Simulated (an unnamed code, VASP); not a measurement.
Ba in VASP and in the unnamed code

```xyz
1
Lattice="1.8768 -3.5040 0.0000 1.8768 3.5040 0.0000 0.0000 0.0000 5.2440" Properties=species:S:1:pos:R:3 pbc="T T T"
Ba    0.0000    0.0000    0.0000
```

Change from the starting cell: strain -0.040 along x and y, -0.080 along z, atoms carried along.

Alike in both runs: task single point; functional PBEsol; k mesh 14 × 14 × 8; occupations gaussian, width 0.15 eV; no spin polarisation.

|  | VASP | unnamed code |
| --- | --- | --- |
| version | VASP 6.6.1 | unnamed code |
| potentials or method | VASP PAW PBE potentials, release 64 (Ba_sv) | scalar-relativistic, plane waves, PAW |
| plane-wave cutoff (eV) | 500 | 420 |
| valence electrons in the cell | 10 | 10 |

|  | VASP | unnamed code | unnamed code less VASP |
| --- | --- | --- | --- |
| gap on the k mesh at the Fermi level (eV) | none | none | - |
| pressure (GPa) | 0.5 | 0.4 | -0.09 |
| traceless stress, the component that is largest in VASP (GPa) | -3.74 | -3.65 | +0.091 |

VASP's potentials were made for PBE, not for PBEsol. A gap of «none» marks a metal or a gap that the smearing closes. With one functional, cell and mesh, what is left measures potentials, basis and numerics.

Neither program's run includes spin-orbit coupling.

Time and hardware:

- unnamed code: 16 s of wall time on 1 thread of an Arm Neoverse V1, started by `dft run input.yaml --threads 1 --pin off --max-ram 2560MiB --backend cpu --events-out ev --progress --plain --runs-dir out`.

Each time is that of a single run on a shared host, so it is rough. A time includes anything else that the run computed. The unnamed code was a development build. These times show the scale of the cost.
